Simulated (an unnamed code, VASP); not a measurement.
**One calculation of Al2Si, two programs**

The input INCAR:

```
PREC = Accurate
ENCUT = 500
EDIFF = 1E-7
ISMEAR = 0
SIGMA = 0.1
LREAL = False
LASPH = True
NELM = 120
ALGO = Normal
ISIF = 3
LWAVE = False
LCHARG = False
GGA = PE
IBRION = 2
NSW = 100
EDIFFG = -0.01
GGA_COMPAT = False
NELMIN = 4
```

The input KPOINTS:

```
Automatic mesh
0
Gamma
  14 14 8
```

POSCAR

```
Al2Si
1.0
    3.1949220930      0.0000000000      0.0000000000
    0.0000000000      3.1949220930      0.0000000000
    0.0000000000      0.0000000000      5.4381454445
Al Si
2 1
Direct
    0.5000000000      0.5000000000      0.2627382952
    0.5000000000      0.5000000000      0.7372617048
    0.0000000000      0.0000000000      0.0000000000
```

Input for the unnamed code:

```yaml
crystal:
  lattice:
    - [3.194922093, 0.0, 0.0]
    - [0.0, 3.194922093, 0.0]
    - [0.0, 0.0, 5.4381454445]
  atoms:
    - { symbol: Al, position: [0.5, 0.5, 0.2627382952] }
    - { symbol: Al, position: [0.5, 0.5, 0.7372617048] }
    - { symbol: Si, position: [0.0, 0.0, 0.0] }
basis:
  ecutwfc: 420
kpoints:
  mp_grid: { grid: [14, 14, 8] }
hamiltonian:
  xc: pbe
scf:
  occupations: { method: gaussian, width: 0.1 }
output:
  forces: true
  stress: true
  eigenvalues: true
  write_density: true
  write_potential: true
  elf: true
  volumetric_format: npy
relax:
  adjacent_minimum: "off"
  f_tol: 0.01
  max_steps: 80
  cell: { stress_tol: 0.05 }
```

Change from the starting cell: species swapped into the Ga2Cu type (P4/mmm, No. 123).

Alike in both runs: task relaxation of cell and atoms; functional PBE; k mesh 14 × 14 × 8; occupations gaussian, width 0.1 eV; no spin polarisation.

```csv
,VASP,unnamed code
version,VASP 6.6.1,unnamed code
potentials or method,"VASP PAW PBE potentials, release 64 (Al, Si)","scalar-relativistic, plane waves, PAW"
plane-wave cutoff (eV),500,420
valence electrons in the cell,10,10
```

The unnamed code gave:

- gap on the k mesh at the Fermi level, each at its own relaxed structure (eV): none
- relaxed volume (Å³/atom): 18.95
- relaxed length of the cell vector where the two differ most in proportion (Å): 3.258

Estimate VASP's values.

gap on the k mesh at the Fermi level, each at its own relaxed structure (eV): none; relaxed volume (Å³/atom): 18.97; relaxed length of the cell vector where the two differ most in proportion (Å): 3.259.

A gap of «none» marks a metal or a gap that the smearing closes.

Cost of the runs:

- unnamed code: 52 s of wall time on 1 thread of an Arm Neoverse V1, started by `dft run input.yaml --threads 1 --pin off --max-ram 2560MiB --backend cpu --events-out ev --progress --plain --runs-dir out`.

Each run was timed once on a shared host, so it is rough. The unnamed code's time covers its whole relaxation, of 8 steps. The unnamed code was a development build. These times show the scale of the cost.
